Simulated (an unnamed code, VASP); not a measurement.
One calculation of Sn, two programs

```xyz
1
Lattice="0.0000 2.3661 2.3661 2.3661 0.0000 2.3661 2.3661 2.3661 0.0000" Properties=species:S:1:pos:R:3 pbc="T T T"
Sn    0.0000    0.0000    0.0000
```

Alike in both runs: functional PBEsol; k mesh 16 × 16 × 16; occupations gaussian, width 0.1 eV; no spin polarisation.

The unnamed code relaxed the structure, and its values are those at the end. VASP's run is a single point on that final structure, the one shown.

```csv
,VASP,unnamed code
version,VASP 6.6.1,unnamed code
potentials or method,"VASP PAW PBE potentials, release 64 (Sn_d)","scalar-relativistic, plane waves, PAW"
plane-wave cutoff (eV),520,420
valence electrons in the cell,14,14
```

|  | VASP | unnamed code | unnamed code less VASP |
| --- | --- | --- | --- |
| gap on the k mesh at the Fermi level (eV) | none | none | - |
| pressure (GPa) | 0.0 | 0.1 | +0.03 |

VASP's potentials were made for PBE, not for PBEsol. A gap of «none» marks a metal or a gap that the smearing closes.

How long it took:

|  | unnamed code | VASP |
| --- | --- | --- |
| wall time | 3.2 s | not given |
| run on | 1 thread | 1 core |
| processor | AMD EPYC 9R45 (Zen 5) | Intel Xeon 6975P-C (Granite Rapids) |
| launch command | `dft run input.yaml --threads 1 --pin off --max-ram 2560MiB --backend cpu --events-out ev --progress --plain --runs-dir out` | `mpirun -np 1 vasp_std > vasp.out` |

Each time is that of a single run on a host shared with other jobs, which can slow it. The unnamed code's time covers its whole relaxation, of 3 steps. The unnamed code was a development build. These times show the scale of the cost.
